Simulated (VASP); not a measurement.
## PtSe2: single point with r2SCAN

Crystal: PtSe2.

```
Pt Se
1.0
     0.00000    3.13090    3.13090
     3.13090    0.00000    3.13090
     3.13090    3.13090    0.00000
Pt Se
1 2
Cartesian
  0.0000 0.0000 0.0000
  1.5654 1.5654 1.5654
  4.6963 4.6963 4.6963
```

```yaml
Program: VASP 6.6.1
Task: single point
Functional: r2SCAN
Potentials_or_basis: VASP PAW PBE potentials, release 64 (Pt, Se)
Cutoff: 550 eV
k_mesh: 5 × 5 × 5
Occupations: fermi-dirac, width 0.02 eV
Spin: no spin polarisation
Dipole_correction: no
Further_INCAR_settings: ALGO = Normal; EDIFF = 1e-06; NBANDS = 18
```

The pressure is 0.0 GPa and the band gap on the k mesh is zero (bands 11 and 12 overlap by 0.32 eV).

Levels at points of the mesh, in eV from the Fermi level:
| k point | band 9 | band 10 | band 11 | band 12 | band 13 | band 14 |
| --- | --- | --- | --- | --- | --- | --- |
| (0.00, 0.00, 0.00) | -1.48 | -1.48 | 0.03 | 0.03 | 0.03 | 1.95 |

Run time: 37 s on 1 thread of Intel Xeon 8481C, with other jobs on the host, peak memory 0.21 GiB.

Caveat: the structure was generated, so it needn't be the stable form of PtSe2; the PAW data sets were made with another functional, which shifts forces and pressure a little; spin-orbit coupling is left out, which moves the levels of the heavy elements.
